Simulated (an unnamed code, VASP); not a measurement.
# Two plane-wave programs on CrCo

```
Cr Co
1.0
     3.49300    0.00000    0.00000
    -1.74650    3.02503    0.00000
     0.00000    0.00000    4.72603
Cr Co
2 2
Direct
  0.33333 0.66667 0.25000
  0.66667 0.33333 0.75000
  0.00000 0.00000 0.00000
  0.00000 0.00000 0.50000
```

Change from the starting cell: species swapped into the NiSe type (P6_3/mmc, No. 194).

Alike in both runs: functional PBE; k mesh 18 × 18 × 10; occupations gaussian, width 0.1 eV; no spin polarisation.

The unnamed code relaxed the structure, and its values are those at the end. VASP's run is a single point on that final structure, the one shown.

```csv
,VASP,unnamed code
version,VASP 6.6.1,unnamed code
potentials or method,"VASP PAW PBE potentials, release 64 (Cr_pv, Co)","scalar-relativistic, plane waves, PAW"
plane-wave cutoff (eV),520,420
valence electrons in the cell,42,62
```

```csv
,VASP,unnamed code,unnamed code less VASP
gap on the k mesh at the Fermi level (eV),none,none,-
pressure (GPa),-0.7,0.0,+0.67
```

A gap of «none» marks a metal or a gap that the smearing closes. With one functional, cell and mesh, what is left measures potentials, basis and numerics. VASP's potentials hold 42 valence electrons a cell and the unnamed code's 62, so a difference there can come from the potentials and not from the codes.

Run times:

- unnamed code: 122 s of wall time on 1 thread of an Intel Xeon Platinum 8259CL (Skylake/Cascade Lake), started by `dft run input.yaml --threads 1 --pin off --max-ram 2560MiB --backend cpu --events-out ev --progress --plain --runs-dir out`.

Each time is that of a single run on a shared host, so it is rough. The unnamed code's time covers its whole relaxation, of 4 steps. The unnamed code was a development build.
